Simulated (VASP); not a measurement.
# AlAs5 (P-3m1) in VASP: further runs, part 2 of 2

VASP 6.6.1. Earlier steps stand in the parts before.

## (3) Single point, PBE

INCAR

```
SYSTEM = AlAs5
PREC = Accurate
ENCUT = 500
EDIFF = 1E-6
ISMEAR = 0
SIGMA = 0.2
LREAL = .False.
LASPH = .True.
NELM = 120
ALGO = Normal
ISIF = 2
LWAVE = .False.
LCHARG = .False.
GGA = PE
NBANDS = 23
GGA_COMPAT = .False.
```

KPOINTS

```
Automatic mesh
0
Gamma
  4 4 2
  0 0 0
```

POSCAR

```
AlAs5
1.0
    3.9900881257      0.0000000025      0.0000000000
   -1.9950440650      3.4555176789      0.0000000000
    0.0000000000      0.0000000000     10.0558617035
Al As
1 5
Direct
    0.0000000000      0.0000000000      0.5000000000
    0.3333333333      0.6666666667      0.6232964372
    0.6666666667      0.3333333333      0.3767035628
    0.3333333333      0.6666666667      0.8600096038
    0.6666666667      0.3333333333      0.1399903962
    0.0000000000      0.0000000000      0.0000000000
```

Potentials or basis: VASP PAW PBE potentials, release 64 (Al, As).

Launch:

```bash
> cat potpaw_PBE.64/Al/POTCAR potpaw_PBE.64/As/POTCAR > POTCAR
> mpirun -np 1 vasp_std > vasp.out
```

OUTCAR:

```text
SYSTEM = AlAs5
   PREC = Accurate
   ENCUT = 500
   EDIFF = 1E-6
   ISMEAR = 0
   LREAL = .False.
   LASPH = .True.
   NELM = 120
   ISIF = 2
   GGA = PE

 ion  position               nearest neighbor table
   1  0.000  0.000  0.500-   2 2.62   3 2.62   2 2.62   3 2.62   3 2.62   2 2.62
   2  0.333  0.667  0.623-   4 2.38   1 2.62   1 2.62   1 2.62
   3  0.667  0.333  0.377-   5 2.38   1 2.62   1 2.62   1 2.62
   4  0.333  0.667  0.860-   2 2.38   6 2.70   6 2.70   6 2.70
   5  0.667  0.333  0.140-   3 2.38   6 2.70   6 2.70   6 2.70
   6  0.000  0.000  0.000-   4 2.70   5 2.70   4 2.70   5 2.70   5 2.70   4 2.70

  LATTYP: Found a hexagonal cell.
 ALAT       =     3.9900881257
 C/A-ratio  =     2.5202104281

  Lattice vectors:

 A1 = (   3.9900881257,   0.0000000025,   0.0000000000)
 A2 = (  -1.9950440650,   3.4555176789,   0.0000000000)
 A3 = (   0.0000000000,   0.0000000000,  10.0558617035)

Analysis of symmetry for initial positions (statically):
=====================================================================
 Subroutine PRICEL returns:
 Original cell was already a primitive cell.

 Routine SETGRP: Setting up the symmetry group for a
 hexagonal supercell.

 Subroutine GETGRP returns: Found 12 space group operations
 (whereof 12 operations were pure point group operations)
 out of a pool of 24 trial point group operations.

The static configuration has the point symmetry D_3d.

Analysis of symmetry for dynamics (positions and initial velocities):
=====================================================================
 Subroutine PRICEL returns:
 Original cell was already a primitive cell.

 Routine SETGRP: Setting up the symmetry group for a
 hexagonal supercell.

 Subroutine GETGRP returns: Found 12 space group operations
 (whereof 12 operations were pure point group operations)
[... 112 lines left out ...]
     AMIX     =   0.40;   BMIX     =  1.00
     AMIX_MAG =   1.60;   BMIX_MAG =  1.00
  volume/ion in A,a.u.               =      23.11       155.94
  Fermi-wavevector in a.u.,A,eV,Ry     =   0.960482  1.815048 12.551723  0.922526
  Thomas-Fermi vector in A             =   2.089770
   LORBIT       =      0    0 simple, 1 ext, 2 COOP (PROOUT), +10 PAW based schemes
   GGA     = PE    functional components
   LHFCALC =     F    Hartree Fock is set to
   AEXX    =    0.0000 exact exchange contribution
   IVDW    =     0    specifies the selected vdW correction
   LEPSILON=     F    determine dielectric tensor
   LRPA    =     F    only Hartree local field effects (RPA)
 non-spin polarized calculation
 Gauss-broadening in eV      SIGMA  =   0.20
  energy-cutoff  :      500.00
  volume of cell :      138.65
 maximum number of plane-waves:      3559
 NGX is ok and might be reduce to    30

 number of electron      27.9999998 magnetization

 Free energy of the ion-electron system (eV)
  ---------------------------------------------------
  ext. energy  EPLUGINS =         0.00000000
  ---------------------------------------------------
  free energy    TOTEN  =       -26.39134873 eV

  energy without entropy =      -26.30094602  energy(sigma->0) =      -26.34614738

 E-fermi :   4.3351     XC(G=0):  -9.3878

 val. band max:        4.2406133718   @ k =   0.2500   0.0000   0.5000
 cond. band min:       4.4060272318   @ k =   0.2500   0.2500   0.0000
 fundamental gap:      0.1654138601
 Fermi energy:         4.3350580203

 k-point     1 :       0.0000    0.0000    0.0000
  band No.  band energies     occupation
      1      -9.8629      2.00000
      2      -8.1529      2.00000
      3      -7.8570      2.00000
      4      -4.8264      2.00000
      5      -3.7327      2.00000
      6       1.0341      2.00000
[... 197 lines left out ...]
     22       9.7419      0.00000
     23      10.4004      0.00000

------------------------ aborting loop because EDIFF is reached ----------------------------------------

  FORCE on cell =-STRESS in cart. coord.  units (eV):
  Direction    XX          YY          ZZ          XY          YZ          ZX
  --------------------------------------------------------------------------------------
  -------------------------------------------------------------------------------------
  Total        0.2386801      0.2386801      0.6798716      0.0000000      0.0000000      0.0000000
  in kB        2.7581121      2.7581121      7.8563814      0.0000000      0.0000000      0.0000000
  external PRESSURE =       4.4575352 kB  Pullay stress =       0.0000000 kB

 VOLUME and BASIS-vectors are now :
 -----------------------------------------------------------------------------
  energy-cutoff  :      500.00
  volume of cell :      138.65
      direct lattice vectors                 reciprocal lattice vectors
     3.990088126  0.000000003  0.000000000     0.250621031  0.144696120  0.000000000
    -1.995044065  3.455517679  0.000000000    -0.000000000  0.289392239  0.000000000
     0.000000000  0.000000000 10.055861703     0.000000000  0.000000000  0.099444486

 POSITION                                       TOTAL-FORCE (eV/Angst)
 -----------------------------------------------------------------------------------
      0.00000      0.00000      5.02793         0.000000      0.000000      0.000000
     -0.00000      2.30368      6.26778        -0.000000      0.000000      0.007754
      1.99504      1.15184      3.78808         0.000000      0.000000     -0.007754
     -0.00000      2.30368      8.64814         0.000000     -0.000000     -0.043723
      1.99504      1.15184      1.40772         0.000000     -0.000000      0.043723
      0.00000      0.00000      0.00000         0.000000      0.000000      0.000000
 -----------------------------------------------------------------------------------
    total drift:                                0.000000     -0.000000     -0.000000

  FREE ENERGIE OF THE ION-ELECTRON SYSTEM (eV)
  ---------------------------------------------------
  free  energy   TOTEN  =       -26.3913487316 eV

  energy  without entropy=      -26.3009460210  energy(sigma->0) =      -26.34614738
```

OSZICAR:

```text
N       E                     dE             d eps       ncg     rms          rms(c)
DAV:   1     0.947305845256E+02    0.94731E+02   -0.10721E+04   368   0.981E+02
DAV:   2    -0.190479099968E+02   -0.11378E+03   -0.10918E+03   491   0.157E+02
DAV:   3    -0.267164358036E+02   -0.76685E+01   -0.75191E+01   459   0.394E+01
DAV:   4    -0.268252859261E+02   -0.10885E+00   -0.10862E+00   446   0.529E+00
DAV:   5    -0.268267604119E+02   -0.14745E-02   -0.14744E-02   515   0.623E-01    0.529E+00
DAV:   6    -0.264633261062E+02    0.36343E+00   -0.34094E+00   450   0.671E+00    0.332E+00
DAV:   7    -0.263981413905E+02    0.65185E-01   -0.72236E-01   403   0.302E+00    0.221E+00
DAV:   8    -0.263920632122E+02    0.60782E-02   -0.16358E-01   438   0.177E+00    0.359E-01
DAV:   9    -0.263910264511E+02    0.10368E-02   -0.14824E-02   439   0.574E-01    0.160E-01
DAV:  10    -0.263911995956E+02   -0.17314E-03   -0.21290E-03   417   0.221E-01    0.767E-02
DAV:  11    -0.263913418221E+02   -0.14223E-03   -0.62137E-04   475   0.114E-01    0.425E-02
DAV:  12    -0.263913466656E+02   -0.48434E-05   -0.18384E-04   417   0.551E-02    0.106E-02
DAV:  13    -0.263913491431E+02   -0.24775E-05   -0.26535E-05   424   0.239E-02    0.677E-03
DAV:  14    -0.263913487316E+02    0.41146E-06   -0.36429E-06   406   0.846E-03
   1 F= -.26391349E+02 E0= -.26346147E+02  d E =-.904027E-01
```

Run time: 24 s. Hardware: 1 thread of Intel Xeon 8481C, shared host; peak memory 0.25 GiB.

What came out:

* Free energy: -26.3913 eV
* Pressure: 0.4 GPa
* Largest force: 0.044 eV/Å
* Band gap on the k mesh: zero (bands 14 and 15 overlap by 0.42 eV)

Forces on the atoms (eV/Å):
```
Al   0.000  0.000  0.000
As   0.000  0.000  0.008
As   0.000  0.000 -0.008
As   0.000  0.000 -0.044
As   0.000  0.000  0.044
As   0.000  0.000  0.000
```

Levels at points of the mesh, in eV from the Fermi level:
```tsv
k point	band 10	band 11	band 12	band 13	band 14	band 15	band 16	band 17	band 18	band 19
(0.00, 0.00, 0.00)	-1.30	-1.30	-0.41	-0.41	0.10	0.10	0.66	1.17	2.35	2.35
(0.50, 0.00, 0.00)	-3.07	-2.51	-2.29	-1.20	-1.20	0.82	0.95	1.57	2.78	3.44
(0.00, 0.00, 0.50)	-1.13	-1.13	-0.73	-0.73	0.24	0.24	0.54	1.95	2.39	2.52
(0.50, 0.00, 0.50)	-2.96	-2.73	-2.69	-0.40	-0.23	-0.19	0.82	1.49	2.00	3.10
```

Caveat: the k points lie up to 0.45 Å⁻¹ apart; semilocal functionals underestimate gaps, and a narrow one can read as zero.

The gap in the log of VASP goes by the Fermi energy; the results here count the filled bands.